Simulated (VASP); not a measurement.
# P: single point with PBE+D3(BJ)

Crystal: P.

```
P
1.0
     1.66089   -5.09867    0.00000
     1.66089    5.09867    0.00000
     0.00000    0.00000    4.16166
P
4
Cartesian
  1.6609 -4.0134 0.2987
  1.6609 -1.0852 2.3795
  1.6609 4.0134 3.8630
  1.6609 1.0852 1.7821
```

| Item | Value |
| --- | --- |
| Program | VASP 6.6.1 |
| Task | single point |
| Functional | PBE |
| Dispersion | D3(BJ) |
| Potentials or basis | VASP PAW PBE potentials, release 64 (P) |
| Cutoff | 520 eV |
| k mesh | 12 × 12 × 8 |
| Occupations | gaussian, width 0.01 eV |
| Spin | no spin polarisation |
| Dipole correction | no |
| Further INCAR settings | ALGO = Normal; EDIFF = 1e-06; NBANDS = 18 |

```
Pressure                   : -0.4 GPa
Largest force              : 0.061 eV/Å
Band gap on the k mesh     : zero (bands 10 and 11 overlap by 0.19 eV)
Dispersion energy per atom : -0.398 eV
```

Forces on the atoms (eV/Å):
```
P    0.000 -0.045  0.041
P    0.000  0.045  0.041
P    0.000  0.045 -0.041
P    0.000 -0.045 -0.041
```

Stress tensor (GPa, compression positive):
```
-0.36  0.00  0.00
 0.00 -0.43  0.00
 0.00  0.00 -0.31
```

Levels at points of the mesh, in eV from the Fermi level:
```
           k point  band 8  band 9  band 10  band 11  band 12  band 13
(0.00, 0.00, 0.00)   -2.89   -2.69    -1.39     1.01     1.23     1.88
(0.50, 0.00, 0.00)   -3.23   -2.68    -2.68     0.78     0.78     1.07
(0.50, 0.50, 0.00)   -2.19   -1.86    -0.40     0.44     0.65     2.45
(0.00, 0.00, 0.50)   -3.10   -0.88    -0.88     1.45     1.45     2.19
(0.50, 0.00, 0.50)   -5.78   -2.13    -2.13     1.58     1.58     4.75
(0.50, 0.50, 0.50)   -2.44   -1.26    -1.26     1.30     1.30     2.71
```

Wall time 2.3 min on 1 thread of Intel(R) Xeon(R) Platinum 8559C (Emerald Rapids), on a shared host, peak memory 0.34 GiB.
